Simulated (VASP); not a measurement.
# MoS2 (P6_3/mmc) in VASP: notebook

The runs below take MoS2 through single point, with PBE.

Everything below comes from runs of VASP 6.6.1. Logs are shortened: lines on timing, memory, paths and dates and some standing lists are left out, and cuts for length are marked.

**1. The cell of the first run**

The structure is hexagonal, space group P6_3/mmc (No. 194). Conventional cell: a = 3.076 Å, b = 3.076 Å, c = 12.274 Å, α = 90.00°, β = 90.00°, γ = 120.00°. Mo (site symmetry -6m2) has 6 S at 2.39 Å and 6 Mo at 3.08 Å within 3.2 Å. Within 3.2 Å of S (site symmetry 3m) lie 3 Mo at 2.39 Å and 7 S at 3.08 to 3.18 Å.

**2. Single point, PBE, collinear spin (16.76 Å³/atom)**

INCAR reads:

```
  PREC = Accurate
  ENCUT = 500
  EDIFF = 1E-6
  ISMEAR = -1
  SIGMA = 0.02
  LREAL = False
  LASPH = True
  NELM = 200
  ALGO = Normal
  ISIF = 2
  LWAVE = False
  LCHARG = False
  ISPIN = 2
  MAGMOM = 2 2 0 0 0 0
  LORBIT = 11
  LMAXMIX = 4
  GGA = PE
  NBANDS = 39
  GGA_COMPAT = False
```

KPOINTS reads:

```
regular mesh
0
Gamma
  16 16 4
```

POSCAR reads:

```
MoS2
1.0
    3.0759003814      0.0000000000      0.0000000000
   -1.5379501907      2.6638078698      0.0000000000
    0.0000000000      0.0000000000     12.2742139422
Mo S
2 4
Direct
    0.3333333333      0.6666666667      0.2500000000
    0.6666666667      0.3333333333      0.7500000000
    0.3333333333      0.6666666667      0.6202635917
    0.6666666667      0.3333333333      0.1202635917
    0.3333333333      0.6666666667      0.8797364083
    0.6666666667      0.3333333333      0.3797364083
```

Potentials or basis: VASP PAW PBE potentials, release 64 (Mo_sv, S).

Started as:

```
cat potpaw_PBE.64/Mo_sv/POTCAR potpaw_PBE.64/S/POTCAR > POTCAR
mpirun -np 1 vasp_std > vasp.out
```

OUTCAR:

```text
PREC = Accurate
   ENCUT = 500
   EDIFF = 1E-6
   ISMEAR = -1
   LREAL = False
   LASPH = True
   NELM = 200
   ISIF = 2
   ISPIN = 2
   LORBIT = 11
   GGA = PE

 ion  position               nearest neighbor table
   1  0.333  0.667  0.250-   4 2.39   6 2.39   4 2.39   6 2.39   4 2.39   6 2.39
   2  0.667  0.333  0.750-   3 2.39   5 2.39   3 2.39   5 2.39   3 2.39   5 2.39
   3  0.333  0.667  0.620-   2 2.39   2 2.39   2 2.39
   4  0.667  0.333  0.120-   1 2.39   1 2.39   1 2.39
   5  0.333  0.667  0.880-   2 2.39   2 2.39   2 2.39
   6  0.667  0.333  0.380-   1 2.39   1 2.39   1 2.39

  LATTYP: Found a hexagonal cell.
 ALAT       =     3.0759003814
 C/A-ratio  =     3.9904458598

  Lattice vectors:

 A1 = (   3.0759003814,   0.0000000000,   0.0000000000)
 A2 = (  -1.5379501907,   2.6638078698,   0.0000000000)
 A3 = (   0.0000000000,   0.0000000000,  12.2742139422)

Analysis of symmetry for initial positions (statically):
=====================================================================
 Subroutine PRICEL returns:
 Original cell was already a primitive cell.

 Routine SETGRP: Setting up the symmetry group for a
 hexagonal supercell.

 Subroutine GETGRP returns: Found 24 space group operations
 (whereof 12 operations were pure point group operations)
 out of a pool of 24 trial point group operations.

The static configuration has the point symmetry D_3d.
 The point group associated with its full space group is D_6h.

Analysis of symmetry for dynamics (positions and initial velocities):
=====================================================================
 Subroutine PRICEL returns:
 Original cell was already a primitive cell.

 Routine SETGRP: Setting up the symmetry group for a
 hexagonal supercell.

 Subroutine GETGRP returns: Found 24 space group operations
 (whereof 12 operations were pure point group operations)
 out of a pool of 24 trial point group operations.

The dynamic configuration has the point symmetry D_3d.
 The point group associated with its full space group is D_6h.

Analysis of structural, dynamic, and magnetic symmetry:
=====================================================================
 Subroutine PRICEL returns:
 Original cell was already a primitive cell.

 Routine SETGRP: Setting up the symmetry group for a
 hexagonal supercell.

 Subroutine GETGRP returns: Found 24 space group operations
 (whereof 12 operations were pure point group operations)
 out of a pool of 24 trial point group operations.

The overall configuration has the point symmetry D_3d.
 The point group associated with its full space group is D_6h.

 Subroutine INISYM returns: Found 24 space group operations
 (whereof 12 operations are pure point group operations),
 and found     1 'primitive' translations

----------------------------------------------------------------------------------------

                                     Primitive cell

  volume of cell :     100.5701

  direct lattice vectors                    reciprocal lattice vectors
     3.075900381  0.000000000  0.000000000     0.325108058  0.187701225  0.000000000
    -1.537950191  2.663807870  0.000000000     0.000000000  0.375402450  0.000000000
     0.000000000  0.000000000 12.274213942     0.000000000  0.000000000  0.081471612

  length of vectors
     3.075900381  3.075900381 12.274213942     0.375402450  0.375402450  0.081471612

  position of ions in fractional coordinates (direct lattice)
     0.333333333  0.666666667  0.250000000
     0.666666667  0.333333333  0.750000000
     0.333333333  0.666666667  0.620263592
     0.666666667  0.333333333  0.120263592
     0.333333333  0.666666667  0.879736408
     0.666666667  0.333333333  0.379736408

  ion indices of the primitive-cell ions
   primitive index   ion index
                 1           1
                 2           2
                 3           3
                 4           4
                 5           5
                 6           6
[... 29 lines left out ...]
  0.000000  0.000000  0.000000      1.000000
  0.062500  0.000000  0.000000      6.000000
  0.125000  0.000000  0.000000      6.000000
  0.187500  0.000000  0.000000      6.000000
  0.250000  0.000000  0.000000      6.000000
  0.312500  0.000000  0.000000      6.000000
[... 16 lines left out ...]
  0.187500  0.187500  0.000000      6.000000
  0.250000  0.187500  0.000000     12.000000
 [... further k-points ...]
   k-points           NKPTS =     90   k-points in BZ     NKDIM =     90   number of bands    NBANDS=     39
   number of dos      NEDOS =    301   number of ions     NIONS =      6
   total plane-waves  NPLWV =  51840
   dimension x,y,z NGX =    24 NGY =   24 NGZ =   90
   dimension x,y,z NGXF=    48 NGYF=   48 NGZF=  180
   ions per type =               2   4
   NGX,Y,Z   is equivalent  to a cutoff of  12.97, 12.97, 12.19 a.u.
   NGXF,Y,Z  is equivalent  to a cutoff of  25.94, 25.94, 24.38 a.u.
 SYSTEM =  unknown system
   PREC   = accura    normal or accurate (medium, high low for compatibility)
   ISTART =      0    job   : 0-new  1-cont  2-samecut
   ICHARG =      2    charge: 1-file 2-atom 10-const
   ISPIN  =      2    spin polarized calculation?
   LNONCOLLINEAR =      F non collinear calculations
   LSORBIT =      F    spin-orbit coupling
   LASPH  =      T    aspherical Exc in radial PAW
   ENCUT  =  500.0 eV  36.75 Ry    6.06 a.u.   5.61  5.61 22.38*2*pi/ulx,y,z
   NELM   =    200;   NELMIN=  2; NELMDL= -5     # of ELM steps
   EDIFF  = 0.1E-05   stopping-criterion for ELM
   LREAL  =      F    real-space projection
   EDIFFG = 0.1E-04   stopping-criterion for IOM
   NSW    =      0    number of steps for IOM
   IBRION =     -1    ionic relax: 0-MD 1-quasi-New 2-CG
   NFREE  =      0    steps in history (QN), initial steepest desc. (CG)
   ISIF   =      2    stress and relaxation
   ISYM   =      2    0-nonsym 1-usesym 2-fastsym
   POTIM  = 0.5000    time-step for ionic-motion
   TEBEG  =    0.0;   TEEND  =   0.0 temperature during run
   PSTRESS=    0.0 pullay stress
   NELECT =      52.0000    total number of electrons
   NUPDOWN=      -1.0000    fix difference up-down
   EMIN   =  10.00;   EMAX   =-10.00  energy-range for DOS
   EFERMI =   0.00;   METHOD = LEGACY
   ISMEAR =    -1;   SIGMA  =   0.02  broadening in eV -4-tet -1-fermi 0-gaus
   EFERMI_NEDOS =   21; number of points for ismear=-14 and -15
   IALGO  =     38    algorithm
   IMIX   =      4    mixing-type and parameters
     AMIX     =   0.40;   BMIX     =  1.00
     AMIX_MAG =   1.60;   BMIX_MAG =  1.00
  volume/ion in A,a.u.               =      16.76       113.11
  Fermi-wavevector in a.u.,A,eV,Ry     =   1.313973  2.483048 23.490787  1.726524
  Thomas-Fermi vector in A             =   2.444258
   LORBIT       =     11    0 simple, 1 ext, 2 COOP (PROOUT), +10 PAW based schemes
   GGA     = PE    functional components
   LHFCALC =     F    Hartree Fock is set to
   AEXX    =    0.0000 exact exchange contribution
   IVDW    =     0    specifies the selected vdW correction
   LEPSILON=     F    determine dielectric tensor
   LRPA    =     F    only Hartree local field effects (RPA)
 spin polarized calculation
  energy-cutoff  :      500.00
  volume of cell :      100.57
 maximum number of plane-waves:      2589
 NGX is ok and might be reduce to    24

 number of electron      52.0000001 magnetization       0.0004722

 Free energy of the ion-electron system (eV)
  ---------------------------------------------------
  ext. energy  EPLUGINS =         0.00000000
  ---------------------------------------------------
  free energy    TOTEN  =       -43.35244527 eV

  energy without entropy =      -43.35244527  energy(sigma->0) =      -43.35244527

 E-fermi :   8.5636     XC(G=0): -11.1748

 val. band max:        8.1101109011   @ k =   0.0000   0.0000   0.0000
 cond. band min:       9.0166375975   @ k =   0.1875   0.1875   0.0000
 fundamental gap:      0.9065266963
 Fermi energy:         8.5636393997

 spin component 1

 k-point     1 :       0.0000    0.0000    0.0000
  band No.  band energies     occupation
      1     -53.1192      1.00000
      2     -53.1191      1.00000
      3     -27.3346      1.00000
      4     -27.3345      1.00000
      5     -26.9909      1.00000
      6     -26.9909      1.00000
[... 973 lines left out ...]
     37      16.5876      0.00000
     38      16.7556      0.00000

 [... further k-points ...]

 spin component 2

 k-point     1 :       0.0000    0.0000    0.0000
  band No.  band energies     occupation
      1     -53.1192      1.00000
      2     -53.1192      1.00000
      3     -27.3346      1.00000
      4     -27.3345      1.00000
      5     -26.9909      1.00000
      6     -26.9909      1.00000
[... 973 lines left out ...]
     37      16.5877      0.00000
     38      16.7557      0.00000

 [... further k-points ...]

 [bands above 38 left out]

------------------------ aborting loop because EDIFF is reached ----------------------------------------

  FORCE on cell =-STRESS in cart. coord.  units (eV):
  Direction    XX          YY          ZZ          XY          YZ          ZX
  --------------------------------------------------------------------------------------
  -------------------------------------------------------------------------------------
  Total        7.1368352      7.1368352      2.4270928     -0.0000000     -0.0000000      0.0000000
  in kB      113.6965800    113.6965800     38.6658987     -0.0000000     -0.0000000      0.0000000
  external PRESSURE =      88.6863529 kB  Pullay stress =       0.0000000 kB

 VOLUME and BASIS-vectors are now :
 -----------------------------------------------------------------------------
  energy-cutoff  :      500.00
  volume of cell :      100.57
      direct lattice vectors                 reciprocal lattice vectors
     3.075900381  0.000000000  0.000000000     0.325108058  0.187701225  0.000000000
    -1.537950191  2.663807870  0.000000000     0.000000000  0.375402450  0.000000000
     0.000000000  0.000000000 12.274213942     0.000000000  0.000000000  0.081471612

 POSITION                                       TOTAL-FORCE (eV/Angst)
 -----------------------------------------------------------------------------------
     -0.00000      1.77587      3.06855         0.000000      0.000000      0.000000
      1.53795      0.88794      9.20566        -0.000000     -0.000000      0.000000
     -0.00000      1.77587      7.61325         0.000000     -0.000000      0.012202
      1.53795      0.88794      1.47614        -0.000000      0.000000      0.012202
     -0.00000      1.77587     10.79807        -0.000000      0.000000     -0.012202
      1.53795      0.88794      4.66097        -0.000000      0.000000     -0.012202
 -----------------------------------------------------------------------------------
    total drift:                               -0.000000      0.000000     -0.000000

  FREE ENERGIE OF THE ION-ELECTRON SYSTEM (eV)
  ---------------------------------------------------
  free  energy   TOTEN  =       -43.3524452683 eV

  energy  without entropy=      -43.3524452683  energy(sigma->0) =      -43.35244527

 total charge

# of ion       s       p       d       tot
------------------------------------------
    1        2.302   6.240   4.014  12.556
    2        2.302   6.240   4.014  12.556
    3        1.367   2.351   0.000   3.718
    4        1.367   2.351   0.000   3.718
    5        1.367   2.351   0.000   3.718
    6        1.367   2.351   0.000   3.718
--------------------------------------------------
tot         10.073  21.883   8.029  39.985

 magnetization (x)

# of ion       s       p       d       tot
------------------------------------------
    1       -0.000  -0.000  -0.000  -0.000
    2       -0.000  -0.000  -0.000  -0.000
    3       -0.000   0.000   0.000  -0.000
    4       -0.000   0.000   0.000  -0.000
    5       -0.000   0.000   0.000  -0.000
    6       -0.000   0.000   0.000  -0.000
--------------------------------------------------
tot         -0.000   0.000  -0.000  -0.000
```

Wall time 8 min (1 thread of Intel Xeon 6975P-C (Granite Rapids), shared host); peak memory 0.57 GiB.

What came out:

| Quantity | Value |
| --- | --- |
| Free energy | -43.3524 eV |
| Pressure | 8.9 GPa |
| Largest force | 0.012 eV/Å |
| Band gap on the k mesh | 0.91 eV (least direct gap 2.04 eV) |
| Net moment | 0.00 μB per cell |
| Valence electrons inside the program's atomic spheres | Mo 12.56; S 3.72 |

Forces in eV/Å, atoms in the order of the input:
```
Mo   0.000  0.000  0.000
Mo   0.000  0.000  0.000
S    0.000  0.000  0.012
S    0.000  0.000  0.012
S    0.000  0.000 -0.012
S    0.000  0.000 -0.012
```

Stress tensor (GPa, compression positive):
```
11.37  0.00  0.00
 0.00 11.37  0.00
 0.00  0.00  3.87
```

Levels at points of the mesh, in eV from the valence-band top:
Spin up:
```tsv
k point	band 24	band 25	band 26	band 27	band 28	band 29
(0.00, 0.00, 0.00)	-1.37	-1.18	0.00	2.54	2.54	2.57
(0.50, 0.00, 0.00)	-1.26	-1.19	-1.07	2.17	2.22	2.38
(0.00, 0.00, 0.50)	-1.73	-0.30	-0.30	2.54	2.54	2.54
(0.50, 0.00, 0.50)	-1.22	-1.19	-1.19	2.19	2.19	2.60
```
Spin down:
| k point | band 23 | band 24 | band 25 | band 26 | band 27 | band 28 | band 29 | band 30 |
| --- | --- | --- | --- | --- | --- | --- | --- | --- |
| (0.00, 0.00, 0.00) | -1.70 | -1.37 | -1.18 | 0.00 | 2.54 | 2.54 | 2.57 | 2.57 |
| (0.50, 0.00, 0.00) | -1.31 | -1.26 | -1.19 | -1.07 | 2.17 | 2.22 | 2.38 | 2.79 |
| (0.00, 0.00, 0.50) | -1.73 | -1.73 | -0.30 | -0.30 | 2.54 | 2.54 | 2.54 | 2.54 |
| (0.50, 0.00, 0.50) | -1.22 | -1.22 | -1.19 | -1.19 | 2.19 | 2.19 | 2.60 | 2.60 |

Caveat: the stress differs along the axes, from 4 to 11 GPa; this functional lacks dispersion, which binds layers or chains, so the pressure and a relaxed spacing across them are unreliable.

**3. Single point, PBE, collinear spin (18.90 Å³/atom)**

This run uses another cell than the first one, of 18.90 Å³/atom.

INCAR reads:

```
SYSTEM = MoS2
ALGO = Normal ; EDIFF = 1E-6
ENCUT = 500 ; GGA = PE
GGA_COMPAT = .False. ; ISIF = 2
ISMEAR = -1 ; ISPIN = 2
LASPH = .True. ; LCHARG = .False.
LMAXMIX = 4 ; LORBIT = 11
LREAL = .False. ; LWAVE = .False.
MAGMOM = 2 2 0 0 0 0 ; NBANDS = 39
NELM = 200 ; PREC = Accurate
SIGMA = 0.02
```

KPOINTS reads:

```
k-points
0
Gamma
  16 16 4
  0 0 0
```

POSCAR reads:

```
MoS2
1.0
    3.2015842624      0.0000000000      0.0000000000
   -1.6007921312      2.7726533036      0.0000000000
    0.0000000000      0.0000000000     12.7757486649
Mo S
2 4
Direct
    0.3333333333      0.6666666667      0.2500000000
    0.6666666667      0.3333333333      0.7500000000
    0.3333333333      0.6666666667      0.6283844539
    0.6666666667      0.3333333333      0.1283844539
    0.3333333333      0.6666666667      0.8716155461
    0.6666666667      0.3333333333      0.3716155461
```

Potentials or basis: VASP PAW PBE potentials, release 64 (Mo_sv, S).

Started as:

```
cat potpaw_PBE.64/Mo_sv/POTCAR potpaw_PBE.64/S/POTCAR > POTCAR
mpirun -np 1 vasp_std > vasp.out
```

Run time: 15 min. Hardware: 1 thread of Oxide Virtual Turin-like, shared host; peak memory 0.58 GiB.

Results (log left out):

* Free energy: -43.6697 eV
* Pressure: -0.3 GPa
* Band gap on the k mesh: 1.03 eV (least direct gap 1.67 eV)
* Net moment: 0.00 μB per cell
* Valence electrons inside the program's atomic spheres: Mo 12.42; S 3.70

Stress tensor (GPa, compression positive):
```
-1.04  0.00  0.00
 0.00 -1.04  0.00
 0.00  0.00  1.22
```

Levels at points of the mesh, in eV from the valence-band top:
Spin up:
| k point | band 23 | band 24 | band 25 | band 26 | band 27 | band 28 | band 29 | band 30 |
| --- | --- | --- | --- | --- | --- | --- | --- | --- |
| (0.00, 0.00, 0.00) | -2.14 | -1.33 | -0.91 | 0.00 | 2.10 | 2.10 | 2.12 | 2.12 |
| (0.50, 0.00, 0.00) | -1.70 | -1.58 | -1.28 | -1.19 | 1.56 | 1.59 | 2.01 | 2.18 |
| (0.00, 0.00, 0.50) | -2.16 | -2.16 | -0.25 | -0.25 | 2.11 | 2.11 | 2.11 | 2.11 |
| (0.50, 0.00, 0.50) | -1.64 | -1.64 | -1.23 | -1.23 | 1.58 | 1.58 | 2.10 | 2.10 |
Spin down:
```csv
k point,band 24,band 25,band 26,band 27,band 28,band 29
"(0.00, 0.00, 0.00)",-1.33,-0.91,0.00,2.10,2.10,2.12
"(0.50, 0.00, 0.00)",-1.58,-1.28,-1.19,1.56,1.59,2.01
"(0.00, 0.00, 0.50)",-2.16,-0.25,-0.25,2.11,2.11,2.11
"(0.50, 0.00, 0.50)",-1.64,-1.23,-1.23,1.58,1.58,2.10
```

Caveat: this functional lacks dispersion, which binds layers or chains, so the pressure and a relaxed spacing across them are unreliable.
